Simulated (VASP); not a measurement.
A run of VASP 6.6.1 is set up as follows.

File INCAR:

```
SYSTEM = BiMo
PREC     = Accurate       ! precision mode
ENCUT    = 500            ! plane-wave cutoff, eV
EDIFF    = 1E-6           ! SCF threshold, eV
ISMEAR   = -1             ! smearing method
SIGMA    = 0.05           ! smearing width, eV
LREAL    = .FALSE.        ! projectors in reciprocal space
LASPH    = .TRUE.         ! aspherical terms in the spheres
NELM     = 120            ! most SCF steps
ALGO     = Normal         ! electronic algorithm
ISIF     = 2              ! what is computed and relaxed
LWAVE    = .FALSE.        ! write WAVECAR
LCHARG   = .FALSE.        ! write CHGCAR
GGA      = PS             ! functional
NBANDS   = 22             ! bands
GGA_COMPAT= .FALSE.
```

File KPOINTS:

```
Automatic mesh
0
G
  12 12 12
  0 0 0
```

POSCAR

```
BiMo
1.0
    0.0000000000      2.8819129819      2.8819129819
    2.8819129819      0.0000000000      2.8819129819
    2.8819129819      2.8819129819      0.0000000000
Mo Bi
1 1
Direct
    0.0000000000      0.0000000000      0.0000000000
    0.5000000000      0.5000000000      0.5000000000
```

Potentials or basis: VASP PAW PBE potentials, release 64 (Mo_sv, Bi_d).

Launch:

```sh
$ cat potpaw_PBE.64/Mo_sv/POTCAR potpaw_PBE.64/Bi_d/POTCAR > POTCAR
$ mpirun -np 1 vasp_std > vasp.out
```

(1) What does it give for the band gap on the k mesh?

(2) What does it give for the pressure?

## Answers

(1) zero (an odd number of electrons rules out a gap without spin polarisation).

(2) -8.0 GPa.

Caveat: the cell stands under tension; the PAW data sets were made with another functional, which shifts forces and pressure a little; spin-orbit coupling is left out, which moves the levels of the heavy elements.

The PBEsol single point behind this (2 atoms in its input) needed 39 s on one MPI rank of Intel Xeon (Emerald Rapids). The host was shared with other jobs.
